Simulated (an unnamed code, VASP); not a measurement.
# Two plane-wave programs on BiTe

```
Bi Te
1.0
     4.42200    0.00000    0.00000
    -2.21100    3.82956    0.00000
     0.00000    0.00000   23.32850
Bi Te
6 6
Direct
  0.00000 0.00000 0.12373
  0.00000 0.00000 0.87627
  0.33333 0.66667 0.29229
  0.66667 0.33333 0.70771
  0.66667 0.33333 0.46422
  0.33333 0.66667 0.53578
  0.33333 0.66667 0.05124
  0.66667 0.33333 0.94876
  0.66667 0.33333 0.20854
  0.33333 0.66667 0.79146
  0.00000 0.00000 0.36567
  0.00000 0.00000 0.63433
```

Change from the starting cell: z stretched by -3 %, ions relaxed.

Alike in both runs: functional PBE; k mesh 11 × 11 × 2; occupations fermi-dirac, width 0.05 eV; no spin polarisation.

The unnamed code relaxed the structure, and its values are those at the end. VASP's run is a single point on that final structure, the one shown.

```csv
,VASP,unnamed code
version,VASP 6.6.1,unnamed code
potentials or method,"VASP PAW PBE potentials, release 64 (Bi_d, Te)","plane-wave PAW, scalar-relativistic"
plane-wave cutoff (eV),520,420
valence electrons in the cell,126,186
```

The unnamed code gave:

- pressure (GPa): 3.4
- rms of the force components (eV/Å): 0.006

**Question.** Which values does VASP return?

**Answer.** Pressure (GPa): 3.4; rms of the force components (eV/Å): 0.010.

With one functional, cell and mesh, what is left measures potentials, basis and numerics. VASP's potentials hold 126 valence electrons a cell and the unnamed code's 186, so a difference there can come from the potentials and not from the codes. The unnamed code's warnings: stress scf threshold loose.

Spin-orbit coupling is off throughout.

Time and hardware:

|  | unnamed code | VASP |
| --- | --- | --- |
| wall time | 75 s | not given |
| run on | 4 threads | 4 cores (one MPI rank each) |
| processor | Intel Xeon Platinum 8259CL (Skylake/Cascade Lake) | Intel Xeon Platinum 8488C (Sapphire Rapids) |
| launch command | `dft run input.yaml --threads 4 --pin off --max-ram 8192MiB --backend cpu --events-out ev --progress --plain --runs-dir out` | `mpirun -np 4 vasp_std > vasp.out` |

Each run was timed once on a host shared with other jobs, which can slow it. The unnamed code's time covers its whole relaxation, of 4 steps. The unnamed code was a development build. These times show the scale of the cost.
